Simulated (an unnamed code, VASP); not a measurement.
**Cu4Mo in VASP and in the unnamed code**

```
CELL_PARAMETERS angstrom
4.15522 0.00000 0.00000
-2.07761 3.59852 0.00000
0.00000 0.00000 4.81586
ATOMIC_POSITIONS crystal
Cu 0.33333 0.66667 0.75677
Cu 0.33333 0.66667 0.24323
Cu 0.66667 0.33333 0.24323
Cu 0.66667 0.33333 0.75677
Mo 0.00000 0.00000 0.50000
```

Alike in both runs: task single point; functional PBE; k mesh 6 × 6 × 4; occupations gaussian, width 0.1 eV; collinear spin.

```csv
,VASP,unnamed code
version,VASP 6.6.1,unnamed code
potentials or method,"VASP PAW PBE potentials, release 64 (Cu, Mo_sv)","scalar-relativistic, plane waves, PAW"
plane-wave cutoff (eV),600,420
valence electrons in the cell,58,90
```

```tsv
	VASP	unnamed code	unnamed code less VASP
gap on the k mesh at the Fermi level (eV)	none	none	-
pressure (GPa)	0.4	0.0	-0.42
traceless stress, the component that is largest in VASP (GPa)	-0.09	-0.04	+0.050
net moment per atom (μB)	0.00	0.00	0.000
```

A gap of «none» marks a metal or a gap that the smearing closes. With one functional, cell and mesh, what is left measures potentials, basis and numerics. VASP's potentials hold 58 valence electrons a cell and the unnamed code's 90, so a difference there can come from the potentials and not from the codes. The unnamed code's warnings: seeded moment not kept.

Time and hardware:

|  | VASP | unnamed code |
| --- | --- | --- |
| wall time | not given | 38 s |
| run on | 1 core | 1 thread |
| processor | virtual AMD Turin | Intel Xeon at 2.5 GHz (Skylake/Cascade Lake) |
| launch command | `mpirun -np 1 vasp_std > vasp.out` | `dft run input.yaml --threads 1 --pin off --max-ram 2560MiB --backend cpu --events-out ev --progress --plain --runs-dir out` |

Each time is that of a single run on a host shared with other jobs, which can slow it. A time includes anything else that the run computed. The unnamed code was a development build.
